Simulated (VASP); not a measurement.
# HPt16 (a cell with a defect) in VASP: single point with PBEsol

Aim: the single point of HPt16 (a cell with a defect) with PBEsol.

All numbers are computed with VASP 6.6.1; they aren't measurements. Logs are shortened: lines on timing, memory, paths and dates and some standing lists are left out, and cuts for length are marked.

**1. The cell of the first run**

The cell holds a defect, 17 atoms: a = 6.875 Å, b = 6.875 Å, c = 6.875 Å, α = 109.47°, β = 109.47°, γ = 109.47°.

**2. Single point, PBEsol**

INCAR

```
  PREC = Accurate
  ENCUT = 400
  EDIFF = 1E-6
  ISMEAR = 1
  SIGMA = 0.1
  LREAL = False
  LASPH = True
  NELM = 120
  ALGO = Normal
  ISIF = 2
  LWAVE = False
  LCHARG = False
  GGA = PS
  NBANDS = 94
  GGA_COMPAT = False
```

KPOINTS

```
regular mesh
0
Gamma
  3 3 3
```

POSCAR

```
HPt16
1.0
   -3.9695467000      3.9695467000      3.9695467000
    3.9695467000     -3.9695467000      3.9695467000
    3.9695467000      3.9695467000     -3.9695467000
Pt H
16 1
Direct
   -0.0004053600     -0.0147632500     -0.0002099500
   -0.0003904200      0.2494900600      0.7355667800
   -0.0003935100      0.5009628600      0.4984945300
   -0.0003746400      0.7481962200      0.2512763800
    0.2468374100     -0.0019645800      0.7483290700
    0.2510736100      0.2494992300      0.4984890600
    0.2638270600      0.5136958400      0.2639979100
    0.2510800900      0.7481893100     -0.0002053400
    0.5009138300      0.0022554900      0.5010992300
    0.4982925900      0.2494800300      0.2512477400
    0.4983090700      0.5009753700     -0.0002173700
    0.5009084200      0.7508026100      0.7525489900
    0.7481403900     -0.0019726200      0.2470224400
    0.7353789800      0.2495125100     -0.0001909700
    0.7481399700      0.4967094600      0.7483200300
    0.7523738000      0.7507852300      0.5010894700
   -0.0004434800      0.2494228100     -0.0002345100
```

Potentials or basis: VASP PAW PBE potentials, release 64 (Pt, H).

On the command line:

```bash
$ cat potpaw_PBE.64/Pt/POTCAR potpaw_PBE.64/H/POTCAR > POTCAR
$ mpirun -np 1 vasp_std > vasp.out
```

OUTCAR:

```text
PREC = Accurate
   ENCUT = 400
   EDIFF = 1E-6
   ISMEAR = 1
   LREAL = False
   LASPH = True
   NELM = 120
   ISIF = 2
   GGA = PS

 ion  position               nearest neighbor table
   1  1.000  0.985  1.000-  17 1.82   4 2.74  15 2.74   8 2.74  12 2.80  13 2.80  10 2.80   6 2.80
                            16 2.80   5 2.80   7 2.97   2 2.97  14 2.97
   2  1.000  0.249  0.736-  17 1.82   6 2.74  13 2.74   3 2.74   5 2.80  15 2.80   9 2.80  11 2.80
                             8 2.80  16 2.80   7 2.97  14 2.97   1 2.97
   3  1.000  0.501  0.498-   2 2.74   4 2.78  16 2.79   5 2.79  14 2.80   7 2.80  15 2.81   8 2.81
                            12 2.81  10 2.81   6 2.82  13 2.82
   4  1.000  0.748  0.251-   1 2.74   3 2.78   5 2.79  16 2.79  14 2.80   7 2.80   9 2.81   6 2.81
                            13 2.81  11 2.81   8 2.82  15 2.82
   5  0.247  0.998  0.748-  14 2.74  16 2.78   4 2.79   3 2.79   2 2.80   1 2.80  12 2.81   6 2.81
                             9 2.81   8 2.81  10 2.82  11 2.82
   6  0.251  0.249  0.498-   2 2.74  10 2.78  15 2.79   9 2.79   7 2.80   1 2.80  11 2.81   4 2.81
                            12 2.81   5 2.81   3 2.82  13 2.82
   7  0.264  0.514  0.264-  17 1.82  16 2.74  12 2.74   9 2.74  10 2.80   6 2.80   8 2.80  11 2.80
                             4 2.80   3 2.80   2 2.97  14 2.97   1 2.97
   8  0.251  0.748  1.000-   1 2.74  11 2.78  13 2.79  12 2.79   7 2.80   2 2.80  10 2.81   3 2.81
                             9 2.81   5 2.81   4 2.82  15 2.82
   9  0.501  0.002  0.501-   7 2.74  15 2.78  10 2.79   6 2.79   2 2.80  14 2.80   4 2.81  13 2.81
                             8 2.81   5 2.81  12 2.82  16 2.82
  10  0.498  0.249  0.251-  14 2.74   6 2.78  15 2.79   9 2.79   7 2.80   1 2.80   8 2.81  13 2.81
                            16 2.81   3 2.81   5 2.82  11 2.82
  11  0.498  0.501  1.000-  14 2.74   8 2.78  13 2.79  12 2.79   7 2.80   2 2.80   6 2.81  15 2.81
                            16 2.81   4 2.81   5 2.82  10 2.82
  12  0.501  0.751  0.753-   7 2.74  13 2.78  11 2.79   8 2.79   1 2.80  14 2.80   3 2.81   6 2.81
                             5 2.81  15 2.81   9 2.82  16 2.82
  13  0.748  0.998  0.247-   2 2.74  12 2.78  11 2.79   8 2.79   1 2.80  14 2.80  10 2.81   9 2.81
                            16 2.81   4 2.81   6 2.82   3 2.82
  14  0.735  0.250  1.000-  17 1.82  10 2.74  11 2.74   5 2.74   4 2.80   3 2.80  15 2.80  13 2.80
                            12 2.80   9 2.80   7 2.97   2 2.97   1 2.97
  15  0.748  0.497  0.748-   1 2.74   9 2.78   6 2.79  10 2.79  14 2.80   2 2.80   3 2.81  11 2.81
                            16 2.81  12 2.81   8 2.82   4 2.82
  16  0.752  0.751  0.501-   7 2.74   5 2.78   3 2.79   4 2.79   1 2.80   2 2.80  10 2.81  15 2.81
                            11 2.81  13 2.81  12 2.82   9 2.82
  17  1.000  0.249  1.000-   1 1.82  14 1.82   2 1.82   7 1.82

  LATTYP: Found a body centered cubic cell.
 ALAT       =     7.9390934000

  Lattice vectors:

 A1 = (  -3.9695467000,   3.9695467000,   3.9695467000)
 A2 = (   3.9695467000,  -3.9695467000,   3.9695467000)
 A3 = (   3.9695467000,   3.9695467000,  -3.9695467000)

Analysis of symmetry for initial positions (statically):
=====================================================================
 Subroutine PRICEL returns:
 Original cell was already a primitive cell.

 Routine SETGRP: Setting up the symmetry group for a
 body centered cubic supercell.

 Subroutine GETGRP returns: Found  1 space group operations
 (whereof  1 operations were pure point group operations)
 out of a pool of 48 trial point group operations.

The static configuration has the point symmetry C_1 .

Analysis of symmetry for dynamics (positions and initial velocities):
=====================================================================
 Subroutine PRICEL returns:
 Original cell was already a primitive cell.

 Routine SETGRP: Setting up the symmetry group for a
 body centered cubic supercell.

 Subroutine GETGRP returns: Found  1 space group operations
 (whereof  1 operations were pure point group operations)
 out of a pool of 48 trial point group operations.

The dynamic configuration has the point symmetry C_1 .

 Subroutine INISYM returns: Found  1 space group operations
 (whereof  1 operations are pure point group operations),
 and found     1 'primitive' translations

----------------------------------------------------------------------------------------

                                     Primitive cell

  volume of cell :     250.1974
[... 60 lines left out ...]
     0.041986322  0.000000000  0.041986322     0.000000000  0.333333333  0.000000000
     0.041986322  0.041986322  0.000000000     0.000000000  0.000000000  0.333333333

  Length of vectors
     0.059377626  0.059377626  0.059377626

  Shift w.r.t. Gamma in fractional coordinates (k-lattice)
     0.000000000  0.000000000  0.000000000

 Subroutine IBZKPT returns following result:
 ===========================================

 Found     14 irreducible k-points:

 Following reciprocal coordinates:
            Coordinates               Weight
  0.000000  0.000000  0.000000      1.000000
  0.333333  0.000000  0.000000      2.000000
  0.000000  0.333333  0.000000      2.000000
  0.000000  0.000000  0.333333      2.000000
  0.333333  0.000000 -0.333333      2.000000
  0.333333 -0.333333  0.000000      2.000000
  0.000000  0.333333 -0.333333      2.000000
  0.333333  0.333333  0.000000      2.000000
  0.000000  0.333333  0.333333      2.000000
  0.333333  0.000000  0.333333      2.000000
 -0.333333 -0.333333 -0.333333      2.000000
 -0.333333  0.333333  0.333333      2.000000
  0.333333 -0.333333  0.333333      2.000000
  0.333333  0.333333 -0.333333      2.000000
   k-points           NKPTS =     14   k-points in BZ     NKDIM =     14   number of bands    NBANDS=     94
   number of dos      NEDOS =    301   number of ions     NIONS =     17
   total plane-waves  NPLWV = 110592
   dimension x,y,z NGX =    48 NGY =   48 NGZ =   48
   dimension x,y,z NGXF=    96 NGYF=   96 NGZF=   96
   ions per type =              16   1
   NGX,Y,Z   is equivalent  to a cutoff of  11.61, 11.61, 11.61 a.u.
   NGXF,Y,Z  is equivalent  to a cutoff of  23.21, 23.21, 23.21 a.u.
 SYSTEM =  unknown system
   PREC   = accura    normal or accurate (medium, high low for compatibility)
   ISTART =      0    job   : 0-new  1-cont  2-samecut
   ICHARG =      2    charge: 1-file 2-atom 10-const
   ISPIN  =      1    spin polarized calculation?
   LNONCOLLINEAR =      F non collinear calculations
   LSORBIT =      F    spin-orbit coupling
   LASPH  =      T    aspherical Exc in radial PAW
   ENCUT  =  400.0 eV  29.40 Ry    5.42 a.u.  11.21 11.21 11.21*2*pi/ulx,y,z
   NELM   =    120;   NELMIN=  2; NELMDL= -5     # of ELM steps
   EDIFF  = 0.1E-05   stopping-criterion for ELM
   LREAL  =      F    real-space projection
   EDIFFG = 0.1E-04   stopping-criterion for IOM
   NSW    =      0    number of steps for IOM
   IBRION =     -1    ionic relax: 0-MD 1-quasi-New 2-CG
   NFREE  =      0    steps in history (QN), initial steepest desc. (CG)
   ISIF   =      2    stress and relaxation
   ISYM   =      2    0-nonsym 1-usesym 2-fastsym
   POTIM  = 0.5000    time-step for ionic-motion
   TEBEG  =    0.0;   TEEND  =   0.0 temperature during run
   PSTRESS=    0.0 pullay stress
   NELECT =     161.0000    total number of electrons
   NUPDOWN=      -1.0000    fix difference up-down
   EMIN   =  10.00;   EMAX   =-10.00  energy-range for DOS
   EFERMI =   0.00;   METHOD = LEGACY
   ISMEAR =     1;   SIGMA  =   0.10  broadening in eV -4-tet -1-fermi 0-gaus
   EFERMI_NEDOS =   21; number of points for ismear=-14 and -15
   IALGO  =     38    algorithm
   IMIX   =      4    mixing-type and parameters
     AMIX     =   0.40;   BMIX     =  1.00
     AMIX_MAG =   1.60;   BMIX_MAG =  1.00
  volume/ion in A,a.u.               =      14.72        99.32
  Fermi-wavevector in a.u.,A,eV,Ry     =   1.413370  2.670882 27.179200  1.997615
  Thomas-Fermi vector in A             =   2.535023
   LORBIT       =      0    0 simple, 1 ext, 2 COOP (PROOUT), +10 PAW based schemes
   GGA     = PS    functional components
   LHFCALC =     F    Hartree Fock is set to
   AEXX    =    0.0000 exact exchange contribution
   IVDW    =     0    specifies the selected vdW correction
   LEPSILON=     F    determine dielectric tensor
   LRPA    =     F    only Hartree local field effects (RPA)
 non-spin polarized calculation
 Methfessel and Paxton  Order N= 1 SIGMA  =   0.10
  energy-cutoff  :      400.00
  volume of cell :      250.20
 maximum number of plane-waves:      4559
 NGX is ok and might be reduce to    48

 number of electron     160.9999981 magnetization

 Free energy of the ion-electron system (eV)
  ---------------------------------------------------
  ext. energy  EPLUGINS =         0.00000000
  ---------------------------------------------------
  free energy    TOTEN  =      -114.14910830 eV

  energy without entropy =     -114.10133338  energy(sigma->0) =     -114.13318333

 E-fermi :  10.5580     XC(G=0): -13.4444

 val. band max:       10.5500787690   @ k =   0.0000   0.3333   0.3333
 cond. band min:      10.5900305394   @ k =  -0.3333  -0.3333  -0.3333
 fundamental gap:      0.0399517704
 Fermi energy:        10.5579662526

 k-point     1 :       0.0000    0.0000    0.0000
  band No.  band energies     occupation
      1       0.0974      2.00000
      2       2.1216      2.00000
      3       3.7409      2.00000
      4       3.7409      2.00000
      5       3.7409      2.00000
      6       4.2213      2.00000
[... 1319 lines left out ...]
     91      14.9343      0.00000
     92      15.3627      0.00000
 [bands above 92 left out]

------------------------ aborting loop because EDIFF is reached ----------------------------------------

  FORCE on cell =-STRESS in cart. coord.  units (eV):
  Direction    XX          YY          ZZ          XY          YZ          ZX
  --------------------------------------------------------------------------------------
  -------------------------------------------------------------------------------------
  Total       -9.4365663     -9.4365996     -9.4365762     -0.0023647     -0.0009638     -0.0002200
  in kB      -60.4285038    -60.4287168    -60.4285667     -0.0151429     -0.0061717     -0.0014085
  external PRESSURE =     -60.4285958 kB  Pullay stress =       0.0000000 kB

 VOLUME and BASIS-vectors are now :
 -----------------------------------------------------------------------------
  energy-cutoff  :      400.00
  volume of cell :      250.20
      direct lattice vectors                 reciprocal lattice vectors
    -3.969546700  3.969546700  3.969546700     0.000000000  0.125958967  0.125958967
     3.969546700 -3.969546700  3.969546700     0.125958967  0.000000000  0.125958967
     3.969546700  3.969546700 -3.969546700     0.125958967  0.125958967  0.000000000

 POSITION                                       TOTAL-FORCE (eV/Angst)
 -----------------------------------------------------------------------------------
      3.91172      4.02571      3.91017        -0.060296      0.060213     -0.060003
     -0.05777      5.89750      2.03849        -0.060039     -0.060189      0.060073
     -0.00059      3.95819      3.97778         0.008925      0.001239     -0.000940
     -0.00061      1.99551      5.94061         0.009044     -0.001319      0.000897
      5.95244     -0.01139      1.97105        -0.009143      0.001162      0.000937
      1.97253      1.98503      0.00827         0.000762      0.009233     -0.001047
[... 9 lines left out ...]
      1.98279      1.99540      3.97776        -0.009146     -0.001175     -0.000994
      0.99093      6.94631      0.98927         0.000239      0.000011      0.000520
 -----------------------------------------------------------------------------------
    total drift:                               -0.000017      0.000006     -0.000045

  FREE ENERGIE OF THE ION-ELECTRON SYSTEM (eV)
  ---------------------------------------------------
  free  energy   TOTEN  =      -114.1491083016 eV

  energy  without entropy=     -114.1013333771  energy(sigma->0) =     -114.13318333
```

Wall time 12 min (1 thread of Oxide Virtual Turin-like, shared host); peak memory 0.37 GiB.

What came out:

```yaml
Free_energy: -114.1491 eV
Pressure: -6.0 GPa
Largest_force: 0.104 eV/Å
Band_gap_on_the_k_mesh: zero (an odd number of electrons rules out a gap without spin polarisation)
```

Forces in eV/Å, atoms in the order of the input:
```
Pt  -0.060  0.060 -0.060
Pt  -0.060 -0.060  0.060
Pt   0.009  0.001 -0.001
Pt   0.009 -0.001  0.001
Pt  -0.009  0.001  0.001
Pt   0.001  0.009 -0.001
Pt   0.060  0.060  0.060
Pt   0.001 -0.001  0.009
Pt  -0.001 -0.009 -0.001
Pt  -0.001  0.009  0.001
Pt  -0.001  0.001  0.009
Pt  -0.001 -0.001 -0.009
Pt   0.001  0.001 -0.009
Pt   0.060 -0.060 -0.060
Pt   0.001 -0.009  0.001
Pt  -0.009 -0.001 -0.001
H    0.000  0.000  0.001
```

Caveat: the k points lie up to 0.37 Å⁻¹ apart, too coarse for converged energies and pressures of a metal; the PAW data sets were made with another functional, which shifts forces and pressure a little; spin-orbit coupling is left out, which moves the levels of the heavy elements.

The gap in the log of VASP goes by the Fermi energy; the results here count the filled bands.